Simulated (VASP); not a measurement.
# Sn (C2/m) in VASP: single point with r2SCAN

Aim: the single point of Sn with r2SCAN.

Everything below comes from runs of VASP 6.6.1. Logs are shortened: lines on timing, memory, paths and dates and some standing lists are left out, and cuts for length are marked.

## Step 1: The cell of the first run

It takes space group C2/m (No. 12, monoclinic). Conventional cell: a = 5.450 Å, b = 3.551 Å, c = 3.460 Å, α = 90.00°, β = 121.51°, γ = 90.00°. Sn (site symmetry 2/m) has 12 Sn at 3.25 to 3.56 Å within 4.3 Å.

## Step 2: Single point, r2SCAN (strain +0.1312 x Voigt [0, 0, 0, 0, 1, 0])

POSCAR

```
Sn
1.0
   -1.5731437648      1.7755470000      2.2250810416
    1.8799342352     -1.7755470000      2.4516029584
    1.5731437648      1.7755470000     -2.2250810416
Sn
1
Direct
    0.0000000000      0.0000000000      0.0000000000
```

INCAR.step1

```
ALGO = Normal
EDIFF = 1E-4
ENCUT = 520
GGA = PE
ISMEAR = 0
LASPH = True
LCHARG = False
LREAL = False
LWAVE = True
NBANDS = 13
NELM = 100
PREC = Accurate
SIGMA = 0.15
```

INCAR.step2

```
ALGO = Normal
EDIFF = 1E-6
ENCUT = 520
ISIF = 2
ISMEAR = 0
ISTART = 1
LASPH = True
LCHARG = False
LMIXTAU = True
LREAL = False
LWAVE = False
METAGGA = R2SCAN
NBANDS = 13
NELM = 100
PREC = Accurate
SIGMA = 0.15
```

KPOINTS

```
k-points
0
Gamma
  20 20 20
```

Potentials or basis: VASP PAW PBE potentials, release 64 (Sn_d).

On the command line:

```console
$ cat potpaw_PBE.64/Sn_d/POTCAR > POTCAR
$ cp INCAR.step1 INCAR
$ mpirun -np 1 vasp_std > vasp.out
$ cp INCAR.step2 INCAR
$ mpirun -np 1 vasp_std > vasp.out
```

OUTCAR:

```text
EDIFF = 1E-6
   ENCUT = 520
   ISIF = 2
   ISMEAR = 0
   ISTART = 1
   LASPH = True
   LREAL = False
   METAGGA = R2SCAN
   NELM = 100
   PREC = Accurate

 ion  position               nearest neighbor table
   1  0.000  0.000  0.000-

  LATTYP: Found a base centered monoclinic cell.
 ALAT       =     5.4500520902
 B/A-ratio  =     0.6515706531
 C/A-ratio  =     0.6349480492
 COS(beta)  =    -0.5226069290

  Lattice vectors:

 A1 = (  -1.5731437648,   1.7755470000,   2.2250810416)
 A2 = (  -1.5731437648,  -1.7755470000,   2.2250810416)
 A3 = (   3.4530780000,   0.0000000000,   0.2265219168)

Analysis of symmetry for initial positions (statically):
=====================================================================
 Subroutine PRICEL returns:
 Original cell was already a primitive cell.

 Routine SETGRP: Setting up the symmetry group for a
 base centered monoclinic supercell.

 Subroutine GETGRP returns: Found  4 space group operations
 (whereof  4 operations were pure point group operations)
 out of a pool of  4 trial point group operations.

The static configuration has the point symmetry C_2h.

Analysis of symmetry for dynamics (positions and initial velocities):
=====================================================================
 Subroutine PRICEL returns:
 Original cell was already a primitive cell.

 Routine SETGRP: Setting up the symmetry group for a
 base centered monoclinic supercell.

 Subroutine GETGRP returns: Found  4 space group operations
 (whereof  4 operations were pure point group operations)
 out of a pool of  4 trial point group operations.

The dynamic configuration has the point symmetry C_2h.

 Subroutine INISYM returns: Found  4 space group operations
 (whereof  4 operations are pure point group operations),
 and found     1 'primitive' translations

----------------------------------------------------------------------------------------

                                     Primitive cell

  volume of cell :      28.5498

  direct lattice vectors                    reciprocal lattice vectors
    -1.573143765  1.775547000  2.225081042    -0.014087657  0.281603359  0.214750870
     1.879934235 -1.775547000  2.451602958     0.276760670  0.000000000  0.195671220
     1.573143765  1.775547000 -2.225081042     0.290848327  0.281603359 -0.019079650

  length of vectors
     3.252435102  3.563295798  3.252435102     0.354424675  0.338944973  0.405286608

  position of ions in fractional coordinates (direct lattice)
     0.000000000  0.000000000  0.000000000

  ion indices of the primitive-cell ions
   primitive index   ion index
                 1           1

----------------------------------------------------------------------------------------

 KPOINTS: k-points

Automatic generation of k-mesh.
 Grid dimensions read from file:
 generate k-points for:   20   20   20

 Generating k-lattice:

  Cartesian coordinates                     Fractional coordinates (reciprocal lattice)
    -0.000704383  0.014080168  0.010737544     0.050000000  0.000000000  0.000000000
     0.013838033  0.000000000  0.009783561     0.000000000  0.050000000 -0.000000000
     0.014542416  0.014080168 -0.000953983    -0.000000000  0.000000000  0.050000000

  Length of vectors
     0.017721234  0.016947249  0.020264330

  Shift w.r.t. Gamma in fractional coordinates (k-lattice)
     0.000000000  0.000000000  0.000000000

 Subroutine IBZKPT returns following result:
 ===========================================

 Found   2112 irreducible k-points:

 Following reciprocal coordinates:
            Coordinates               Weight
  0.000000  0.000000  0.000000      1.000000
  0.050000  0.000000 -0.000000      4.000000
  0.100000  0.000000 -0.000000      4.000000
  0.150000  0.000000 -0.000000      4.000000
  0.200000  0.000000 -0.000000      4.000000
  0.250000  0.000000 -0.000000      4.000000
[... 16 lines left out ...]
 -0.450000  0.050000  0.000000      4.000000
 -0.400000  0.050000  0.000000      4.000000
 [... further k-points ...]
   k-points           NKPTS =   2112   k-points in BZ     NKDIM =   2112   number of bands    NBANDS=     13
   number of dos      NEDOS =    301   number of ions     NIONS =      1
   total plane-waves  NPLWV =  16128
   dimension x,y,z NGX =    24 NGY =   28 NGZ =   24
   dimension x,y,z NGXF=    48 NGYF=   56 NGZF=   48
   ions per type =               1
   NGX,Y,Z   is equivalent  to a cutoff of  12.27, 13.06, 12.27 a.u.
   NGXF,Y,Z  is equivalent  to a cutoff of  24.53, 26.13, 24.53 a.u.
 SYSTEM =  unknown system
   PREC   = accura    normal or accurate (medium, high low for compatibility)
   ISTART =      1    job   : 0-new  1-cont  2-samecut
   ICHARG =      0    charge: 1-file 2-atom 10-const
   ISPIN  =      1    spin polarized calculation?
   LNONCOLLINEAR =      F non collinear calculations
   LSORBIT =      F    spin-orbit coupling
   LASPH  =      T    aspherical Exc in radial PAW
   ENCUT  =  520.0 eV  38.22 Ry    6.18 a.u.   6.05  6.63  6.05*2*pi/ulx,y,z
   NELM   =    100;   NELMIN=  2; NELMDL=  0     # of ELM steps
   EDIFF  = 0.1E-05   stopping-criterion for ELM
   LREAL  =      F    real-space projection
   EDIFFG = 0.1E-04   stopping-criterion for IOM
   NSW    =      0    number of steps for IOM
   IBRION =     -1    ionic relax: 0-MD 1-quasi-New 2-CG
   NFREE  =      0    steps in history (QN), initial steepest desc. (CG)
   ISIF   =      2    stress and relaxation
   ISYM   =      2    0-nonsym 1-usesym 2-fastsym
   POTIM  = 0.5000    time-step for ionic-motion
   TEBEG  =    0.0;   TEEND  =   0.0 temperature during run
   PSTRESS=    0.0 pullay stress
   NELECT =      14.0000    total number of electrons
   NUPDOWN=      -1.0000    fix difference up-down
   EMIN   =  10.00;   EMAX   =-10.00  energy-range for DOS
   EFERMI =   0.00;   METHOD = LEGACY
   ISMEAR =     0;   SIGMA  =   0.15  broadening in eV -4-tet -1-fermi 0-gaus
   EFERMI_NEDOS =   21; number of points for ismear=-14 and -15
   IALGO  =     38    algorithm
   IMIX   =      4    mixing-type and parameters
     AMIX     =   0.40;   BMIX     =  1.00
     AMIX_MAG =   1.60;   BMIX_MAG =  1.00
  volume/ion in A,a.u.               =      28.55       192.66
  Fermi-wavevector in a.u.,A,eV,Ry     =   1.290970  2.439580 22.675533  1.666605
  Thomas-Fermi vector in A             =   2.422769
   LORBIT       =      0    0 simple, 1 ext, 2 COOP (PROOUT), +10 PAW based schemes
   METAGGA = R2SCAN    functional components
   LHFCALC =     F    Hartree Fock is set to
   AEXX    =    0.0000 exact exchange contribution
   IVDW    =     0    specifies the selected vdW correction
   LEPSILON=     F    determine dielectric tensor
   LRPA    =     F    only Hartree local field effects (RPA)
 non-spin polarized calculation
 Gauss-broadening in eV      SIGMA  =   0.15
  energy-cutoff  :      520.00
  volume of cell :       28.55
 maximum number of plane-waves:       796
   NGX = 13   NGY = 13   NGZ = 13

 number of electron      14.0000000 magnetization

 Free energy of the ion-electron system (eV)
  ---------------------------------------------------
  ext. energy  EPLUGINS =         0.00000000
  ---------------------------------------------------
  free energy    TOTEN  =       -24.48049650 eV

  energy without entropy =      -24.47505413  energy(sigma->0) =      -24.47777532

 E-fermi :   7.5182     XC(G=0): -10.9976

 val. band max:        7.5181270097   @ k =   0.4000   0.2000   0.1000
 cond. band min:       7.5191957555   @ k =   0.2500  -0.4500   0.1500
 fundamental gap:      0.0010687458
 Fermi energy:         7.5182109255

 k-point     1 :       0.0000    0.0000    0.0000
  band No.  band energies     occupation
      1     -14.8059      2.00000
      2     -14.7916      2.00000
      3     -14.7003      2.00000
      4     -14.6882      2.00000
      5     -14.6552      2.00000
      6      -3.8839      2.00000
      7      13.7230      0.00000
      8      15.0528      0.00000
      9      16.1676      0.00000
     10      17.9370      0.00000
     11      19.1388      0.00000
     12      19.9297      0.00000
     13      20.5190      0.00000

 k-point     2 :       0.0500    0.0000   -0.0000
  band No.  band energies     occupation
      1     -14.8039      2.00000
      2     -14.7894      2.00000
      3     -14.6999      2.00000
      4     -14.6883      2.00000
      5     -14.6558      2.00000
      6      -3.8325      2.00000
      7      13.6272      0.00000
      8      14.5975      0.00000
      9      15.8585      0.00000
     10      18.0957      0.00000
     11      19.3441      0.00000
     12      19.8859      0.00000
     13      21.0973      0.00000

 k-point     3 :       0.1000    0.0000   -0.0000
  band No.  band energies     occupation
      1     -14.7998      2.00000
      2     -14.7820      2.00000
      3     -14.6984      2.00000
      4     -14.6883      2.00000
      5     -14.6572      2.00000
      6      -3.6781      2.00000
      7      12.9713      0.00000
      8      13.7810      0.00000
      9      15.5712      0.00000
     10      18.4570      0.00000
     11      19.1801      0.00000
     12      20.2293      0.00000
     13      21.8680      0.00000
[... 305 lines left out ...]
 k-point    23 :      -0.4500    0.0500    0.0000
  band No.  band energies     occupation
      1     -14.8039      2.00000
      2     -14.7526      2.00000
      3     -14.6982      2.00000
      4     -14.6499      2.00000
      5     -14.5804      2.00000
      6      -0.1329      2.00000
      7       3.5486      2.00000
      8      12.5300      0.00000
      9      14.1153      0.00000
     10      17.1747      0.00000
     11      18.1667      0.00000
     12      20.0244      0.00000
     13      20.2734      0.00000

 k-point    24 :      -0.4000    0.0500    0.0000
  band No.  band energies     occupation
      1     -14.8027      2.00000
      2     -14.7503      2.00000
      3     -14.6968      2.00000
      4     -14.6557      2.00000
      5     -14.5923      2.00000
      6      -0.8478      2.00000
      7       4.6355      2.00000
      8      12.8480      0.00000
      9      14.1152      0.00000
     10      17.2059      0.00000
     11      18.0511      0.00000
     12      20.2403      0.00000
     13      20.6984      0.00000

 [... further k-points ...]
[... 5 lines left out ...]
  --------------------------------------------------------------------------------------
  -------------------------------------------------------------------------------------
  Total       -0.3208507     -0.2787568     -0.2622143      0.0000000      0.0000000     -0.3047797
  in kB      -18.0056987    -15.6434473    -14.7151035      0.0000000      0.0000000    -17.1038125
  external PRESSURE =     -16.1214165 kB  Pullay stress =       0.0000000 kB

 VOLUME and BASIS-vectors are now :
 -----------------------------------------------------------------------------
  energy-cutoff  :      520.00
  volume of cell :       28.55
      direct lattice vectors                 reciprocal lattice vectors
    -1.573143765  1.775547000  2.225081042    -0.014087657  0.281603359  0.214750870
     1.879934235 -1.775547000  2.451602958     0.276760670  0.000000000  0.195671220
     1.573143765  1.775547000 -2.225081042     0.290848327  0.281603359 -0.019079650

 POSITION                                       TOTAL-FORCE (eV/Angst)
 -----------------------------------------------------------------------------------
      0.00000      0.00000      0.00000        -0.000000     -0.000000      0.000000
 -----------------------------------------------------------------------------------
    total drift:                               -0.000000      0.000000      0.000000

  FREE ENERGIE OF THE ION-ELECTRON SYSTEM (eV)
  ---------------------------------------------------
  free  energy   TOTEN  =       -24.4804965037 eV

  energy  without entropy=      -24.4750541343  energy(sigma->0) =      -24.47777532
```

Run time: 31 min. Hardware: 1 thread of Oxide Virtual Turin-like, shared host; peak memory 0.73 GiB.

Results:

- Free energy: -24.4805 eV
- Pressure: -1.6 GPa
- Band gap on the k mesh: zero (bands 7 and 8 overlap by 8.24 eV)

Caveat: the cell differs from its parent crystal (strain +0.1312 x Voigt [0, 0, 0, 0, 1, 0]); the PAW data sets were made with another functional, which shifts forces and pressure a little; spin-orbit coupling is left out, which moves the levels of the heavy elements.
